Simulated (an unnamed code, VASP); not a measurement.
**One calculation of ZnS, two programs**

File INCAR:

```
PREC = Accurate ; ENCUT = 600
EDIFF = 1E-7 ; ISMEAR = 0
SIGMA = 0.1 ; LREAL = F
LASPH = T ; NELM = 80
ALGO = Normal ; ISIF = 3
LWAVE = F ; LCHARG = F
GGA = PE ; IBRION = 2
NSW = 90 ; EDIFFG = -0.04
```

File KPOINTS:

```
regular mesh
0
Gamma
  6 6 4
```

The input POSCAR:

```
ZnS
1.0
    2.9003496300      0.0000000000      0.0000000000
    0.0000000000      3.5787169300      0.0000000000
    0.0000000000      0.0000000000      4.0025341500
Zn S
1 1
Direct
    0.5000000000      0.0000000000      0.5000000000
    0.5000000000      0.5000000000      0.5000000000
```

Input for the unnamed code:

```yaml
crystal:
  lattice:
    - [2.90034963, 0.0, 0.0]
    - [0.0, 3.57871693, 0.0]
    - [0.0, 0.0, 4.00253415]
  atoms:
    - { symbol: Zn, position: [0.5, 0.0, 0.5] }
    - { symbol: S, position: [0.5, 0.5, 0.5] }
basis:
  ecutwfc: 420
kpoints:
  mp_grid: { grid: [6, 6, 4] }
hamiltonian:
  xc: pbe
scf:
  occupations: { method: gaussian, width: 0.1 }
  lower_state_search: "off"
output:
  forces: true
  stress: true
  eigenvalues: true
relax:
  adjacent_minimum: "off"
  f_tol: 0.04
  max_steps: 70
  cell: { stress_tol: 0.4 }
```

Alike in both runs: task relaxation of cell and atoms; functional PBE; k mesh 6 × 6 × 4; occupations gaussian, width 0.1 eV; no spin polarisation.

|  | VASP | unnamed code |
| --- | --- | --- |
| version | VASP 6.6.1 | unnamed code |
| potentials or method | VASP PAW PBE potentials, release 64 (Zn, S), cutoff 600 eV | scalar-relativistic, plane waves, PAW |
| valence electrons in the cell | 18 | 18 |

The unnamed code gave:

| Property | Result |
| --- | --- |
| gap on the k mesh at the Fermi level, each at its own relaxed structure (eV) | 1.10 |
| relaxed volume (Å³/atom) | 52.31 |
| relaxed cell length with the largest relative difference (Å) | 4.796 |

What did VASP give for the same quantities?

gap on the k mesh at the Fermi level, each at its own relaxed structure (eV): 0.85; relaxed volume (Å³/atom): 46.05; relaxed cell length with the largest relative difference (Å): 4.494.

One of these differences is far larger than is usual between the two programs; its cause wasn't traced.

Noted on VASP's run: the volume moved by over 15 %.

How long it took:

|  | unnamed code | VASP |
| --- | --- | --- |
| wall time | 60 s | not given |
| run on | 1 thread | 1 core |
| processor | Arm Neoverse V2 | AMD EPYC 9R45 (Zen 5) |
| launch command | `dft run input.yaml --threads 1 --pin off --max-ram 2560MiB --backend cpu --events-out ev --progress --plain --runs-dir out` | `mpirun -np 1 vasp_std > vasp.out` |

Each run was timed once on a shared host, so it is rough. The unnamed code's time covers its whole relaxation, of 23 steps. The unnamed code was a development build.
